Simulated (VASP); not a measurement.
Input of a VASP 6.6.1 run:

INCAR

```
SYSTEM = ZrB2
ALGO = Normal
EDIFF = 1E-6
ENCUT = 500
GGA = PE
GGA_COMPAT = .FALSE.
ISIF = 2
ISMEAR = 0
LASPH = .TRUE.
LCHARG = .FALSE.
LREAL = .FALSE.
LWAVE = .FALSE.
NBANDS = 48
NELM = 120
PREC = Accurate
SIGMA = 0.1
```

The input KPOINTS:

```
k-points
0
G
  3 3 4
  0 0 0
```

File POSCAR:

```
ZrB2
1.0
    6.3400000000      0.0000000000      0.0000000000
   -3.1700000000      5.4906010600      0.0000000000
    0.0000000000      0.0000000000      3.5330000000
Zr B
4 8
Direct
    0.0000000000      0.0000000000      0.0000000000
    0.0000000000      0.5000000000      0.0000000000
    0.5000000000      0.0000000000      0.0000000000
    0.5000000000      0.5000000000      0.0000000000
    0.1666666667      0.3333333333      0.5000000000
    0.3333333333      0.1666666667      0.5000000000
    0.1666666667      0.8333333333      0.5000000000
    0.3333333333      0.6666666667      0.5000000000
    0.6666666667      0.3333333333      0.5000000000
    0.8333333333      0.1666666667      0.5000000000
    0.6666666667      0.8333333333      0.5000000000
    0.8333333333      0.6666666667      0.5000000000
```

Potentials or basis: VASP PAW PBE potentials, release 64 (Zr_sv, B).

Run with:

```bash
$ cat potpaw_PBE.64/Zr_sv/POTCAR potpaw_PBE.64/B/POTCAR > POTCAR
$ mpirun -np 1 vasp_std > vasp.out
```

Q: Predict the pressure.

A: 1.1 GPa.

Q: Predict the band gap on the k mesh.

A: Zero (bands 36 and 37 overlap by 0.61 eV).

Stress tensor (GPa, compression positive):
```
1.66 0.00 0.00
0.00 1.66 0.00
0.00 0.00 0.11
```

Caveat: the k points lie up to 0.44 Å⁻¹ apart, too coarse for converged energies and pressures of a metal.

Run time: the PBE single point behind this (12 atoms in its input) needed 1.8 min of wall time on one MPI rank of AMD EPYC 7571. The host was shared with other jobs.
